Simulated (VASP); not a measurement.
# Cr (Im-3m) in VASP: single point with LDA

Aim: the single point of Cr with LDA.

Program: VASP 6.6.1. These are calculated values, not measurements. Logs are shortened: lines on timing, memory, paths and dates and some standing lists are left out, and cuts for length are marked.

## Step 1: The cell of the first run

It takes space group Im-3m (No. 229, cubic). Conventional cell: a = 2.884 Å, b = 2.884 Å, c = 2.884 Å, α = 90.00°, β = 90.00°, γ = 90.00°. Within 3.3 Å of Cr (site symmetry m-3m) lie 14 Cr at 2.50 to 2.88 Å.

## Step 2: Single point, LDA

The input, INCAR:

```
SYSTEM = Cr
  PREC = Accurate
  ENCUT = 520
  EDIFF = 1E-6
  ISMEAR = 0
  SIGMA = 0.1
  LREAL = .FALSE.
  LASPH = .TRUE.
  NELM = 80
  ALGO = Normal
  ISIF = 2
  LWAVE = .FALSE.
  LCHARG = .TRUE.
  LELF = .TRUE.
  LVHAR = .TRUE.
  NBANDS = 12
```

The input, KPOINTS:

```
regular mesh
0
G
  16 16 16
  0 0 0
```

The input, POSCAR:

```
Cr
1.0
   -1.4419500000      1.4419500000      1.4419500000
    1.4419500000     -1.4419500000      1.4419500000
    1.4419500000      1.4419500000     -1.4419500000
Cr
1
Direct
    0.0000000000      0.0000000000      0.0000000000
```

Potentials or basis: VASP PAW LDA potentials, release 64 (Cr_pv).

The run is started by

```
$ cat potpaw_LDA.64/Cr_pv/POTCAR > POTCAR
$ mpirun -np 1 vasp_std > vasp.out
```

OUTCAR:

```text
SYSTEM = Cr
   PREC = Accurate
   ENCUT = 520
   EDIFF = 1E-6
   ISMEAR = 0
   LREAL = .FALSE.
   LASPH = .TRUE.
   NELM = 80
   ISIF = 2

 ion  position               nearest neighbor table
   1  0.000  0.000  0.000-

  LATTYP: Found a body centered cubic cell.
 ALAT       =     2.8839000000

  Lattice vectors:

 A1 = (  -1.4419500000,   1.4419500000,   1.4419500000)
 A2 = (   1.4419500000,  -1.4419500000,   1.4419500000)
 A3 = (   1.4419500000,   1.4419500000,  -1.4419500000)

Analysis of symmetry for initial positions (statically):
=====================================================================
 Subroutine PRICEL returns:
 Original cell was already a primitive cell.

 Routine SETGRP: Setting up the symmetry group for a
 body centered cubic supercell.

 Subroutine GETGRP returns: Found 48 space group operations
 (whereof 48 operations were pure point group operations)
 out of a pool of 48 trial point group operations.

The static configuration has the point symmetry O_h .

Analysis of symmetry for dynamics (positions and initial velocities):
=====================================================================
 Subroutine PRICEL returns:
 Original cell was already a primitive cell.

 Routine SETGRP: Setting up the symmetry group for a
 body centered cubic supercell.

 Subroutine GETGRP returns: Found 48 space group operations
 (whereof 48 operations were pure point group operations)
 out of a pool of 48 trial point group operations.

The dynamic configuration has the point symmetry O_h .

 Subroutine INISYM returns: Found 48 space group operations
 (whereof 48 operations are pure point group operations),
 and found     1 'primitive' translations

----------------------------------------------------------------------------------------

                                     Primitive cell

  volume of cell :      11.9925

  direct lattice vectors                    reciprocal lattice vectors
    -1.441950000  1.441950000  1.441950000     0.000000000  0.346752661  0.346752661
     1.441950000 -1.441950000  1.441950000     0.346752661  0.000000000  0.346752661
     1.441950000  1.441950000 -1.441950000     0.346752661  0.346752661  0.000000000

  length of vectors
     2.497530662  2.497530662  2.497530662     0.490382316  0.490382316  0.490382316

  position of ions in fractional coordinates (direct lattice)
     0.000000000  0.000000000  0.000000000

  ion indices of the primitive-cell ions
[... 74 lines left out ...]
   EDIFF  = 0.1E-05   stopping-criterion for ELM
   LREAL  =      F    real-space projection
   EDIFFG = 0.1E-04   stopping-criterion for IOM
   NSW    =      0    number of steps for IOM
   IBRION =     -1    ionic relax: 0-MD 1-quasi-New 2-CG
   NFREE  =      0    steps in history (QN), initial steepest desc. (CG)
   ISIF   =      2    stress and relaxation
   ISYM   =      2    0-nonsym 1-usesym 2-fastsym
   POTIM  = 0.5000    time-step for ionic-motion
   TEBEG  =    0.0;   TEEND  =   0.0 temperature during run
   PSTRESS=    0.0 pullay stress
   NELECT =      12.0000    total number of electrons
   NUPDOWN=      -1.0000    fix difference up-down
   EMIN   =  10.00;   EMAX   =-10.00  energy-range for DOS
   EFERMI =   0.00;   METHOD = LEGACY
   ISMEAR =     0;   SIGMA  =   0.10  broadening in eV -4-tet -1-fermi 0-gaus
   EFERMI_NEDOS =   21; number of points for ismear=-14 and -15
   IALGO  =     38    algorithm
   IMIX   =      4    mixing-type and parameters
     AMIX     =   0.40;   BMIX     =  1.00
     AMIX_MAG =   1.60;   BMIX_MAG =  1.00
  volume/ion in A,a.u.               =      11.99        80.93
  Fermi-wavevector in a.u.,A,eV,Ry     =   1.637439  3.094310 36.480015  2.681205
  Thomas-Fermi vector in A             =   2.728578
   LORBIT       =      0    0 simple, 1 ext, 2 COOP (PROOUT), +10 PAW based schemes
   GGA     = CA    functional components
   LHFCALC =     F    Hartree Fock is set to
   AEXX    =    0.0000 exact exchange contribution
   IVDW    =     0    specifies the selected vdW correction
   LEPSILON=     F    determine dielectric tensor
   LRPA    =     F    only Hartree local field effects (RPA)
 non-spin polarized calculation
 Gauss-broadening in eV      SIGMA  =   0.10
  energy-cutoff  :      520.00
  volume of cell :       11.99
 maximum number of plane-waves:       336
   NGX =  9   NGY =  9   NGZ =  9

 number of electron      11.9999992 magnetization

 Free energy of the ion-electron system (eV)
  ---------------------------------------------------
  ext. energy  EPLUGINS =         0.00000000
  ---------------------------------------------------
  free energy    TOTEN  =       -10.53623691 eV

  energy without entropy =      -10.53244554  energy(sigma->0) =      -10.53434123

 E-fermi :  10.2111     XC(G=0): -13.7842

 val. band max:       10.2021941812   @ k =  -0.2500   0.3125   0.1250
 cond. band min:      10.2221989702   @ k =  -0.1875   0.1875   0.1250
 fundamental gap:      0.0200047889
 Fermi energy:        10.2110732501

 k-point     1 :       0.0000    0.0000    0.0000
  band No.  band energies     occupation
      1     -32.1345      2.00000
      2     -32.1345      2.00000
      3     -32.1345      2.00000
      4       2.6056      2.00000
      5       9.3796      2.00000
      6       9.3796      2.00000
      7       9.3796      2.00000
      8      11.2797      0.00000
      9      11.2797      0.00000
     10      15.5627      0.00000
     11      32.3136      0.00000
     12      32.3136      0.00000
[... 331 lines left out ...]
 k-point    24 :       0.2500    0.1875    0.0000
  band No.  band energies     occupation
      1     -32.7889      2.00000
      2     -32.4005      2.00000
      3     -32.2047      2.00000
      4       6.6057      2.00000
      5       8.1318      2.00000
      6       8.6909      2.00000
      7      10.9764      0.00000
      8      11.6935      0.00000
      9      13.3229      0.00000
     10      15.5620      0.00000
     11      23.5847      0.00000
     12      25.2125      0.00000

 [... further k-points ...]
[... 5 lines left out ...]
  --------------------------------------------------------------------------------------
  -------------------------------------------------------------------------------------
  Total       -1.8356386     -1.8356386     -1.8356386      0.0000000      0.0000000      0.0000000
  in kB     -245.2376654   -245.2376654   -245.2376654      0.0000000      0.0000000      0.0000000
  external PRESSURE =    -245.2376654 kB  Pullay stress =       0.0000000 kB

 VOLUME and BASIS-vectors are now :
 -----------------------------------------------------------------------------
  energy-cutoff  :      520.00
  volume of cell :       11.99
      direct lattice vectors                 reciprocal lattice vectors
    -1.441950000  1.441950000  1.441950000     0.000000000  0.346752661  0.346752661
     1.441950000 -1.441950000  1.441950000     0.346752661  0.000000000  0.346752661
     1.441950000  1.441950000 -1.441950000     0.346752661  0.346752661  0.000000000

 POSITION                                       TOTAL-FORCE (eV/Angst)
 -----------------------------------------------------------------------------------
      0.00000      0.00000      0.00000         0.000000      0.000000      0.000000
 -----------------------------------------------------------------------------------
    total drift:                                0.000000     -0.000000      0.000000

  FREE ENERGIE OF THE ION-ELECTRON SYSTEM (eV)
  ---------------------------------------------------
  free  energy   TOTEN  =       -10.5362369123 eV

  energy  without entropy=      -10.5324455442  energy(sigma->0) =      -10.53434123
```

OSZICAR:

```text
N       E                     dE             d eps       ncg     rms          rms(c)
DAV:   1     0.811582536659E+02    0.81158E+02   -0.70961E+03  3496   0.119E+03
DAV:   2    -0.110686525262E+02   -0.92227E+02   -0.88630E+02  3552   0.299E+02
DAV:   3    -0.123578412172E+02   -0.12892E+01   -0.12833E+01  3860   0.424E+01
DAV:   4    -0.123648720679E+02   -0.70309E-02   -0.70307E-02  3696   0.313E+00
DAV:   5    -0.123649587702E+02   -0.86702E-04   -0.86703E-04  3768   0.322E-01    0.110E+01
DAV:   6    -0.105796537644E+02    0.17853E+01   -0.51646E+00  3640   0.374E+01    0.181E+00
DAV:   7    -0.105509106991E+02    0.28743E-01   -0.96213E-02  3564   0.475E+00    0.892E-01
DAV:   8    -0.105363753342E+02    0.14535E-01   -0.40254E-03  3836   0.103E+00    0.136E-01
DAV:   9    -0.105362229358E+02    0.15240E-03   -0.80577E-04  3568   0.461E-01    0.182E-02
DAV:  10    -0.105362371478E+02   -0.14212E-04   -0.73763E-06  3660   0.300E-02    0.432E-03
DAV:  11    -0.105362369123E+02    0.23552E-06   -0.25824E-07  1908   0.786E-03
   1 F= -.10536237E+02 E0= -.10534341E+02  d E =-.379137E-02
```

Run time: 13 s. Hardware: 1 thread of Intel Xeon Platinum 8259CL at 2.50GHz (Skylake/Cascade Lake), shared host; peak memory 0.13 GiB.

Results:

- Free energy: -10.5362 eV
- Pressure: -24.5 GPa
- Band gap on the k mesh: zero (band 6 reaches 12.59 eV, above the bottom of band 7 at 9.38 eV)

Levels at points of the mesh, in eV from the Fermi level:
```
           k point  band 3  band 4  band 5  band 6  band 7  band 8  band 9  band 10
(0.00, 0.00, 0.00)  -42.35   -7.61   -0.83   -0.83   -0.83    1.07    1.07     5.35
(0.50, 0.00, 0.00)  -42.35   -4.21   -2.30    1.08    1.16    1.38    2.75     5.35
(0.50, 0.50, 0.50)  -42.92   -4.08   -4.08    2.38    2.38    2.38    5.35    10.32
```

Caveat: the run has no spin polarisation.
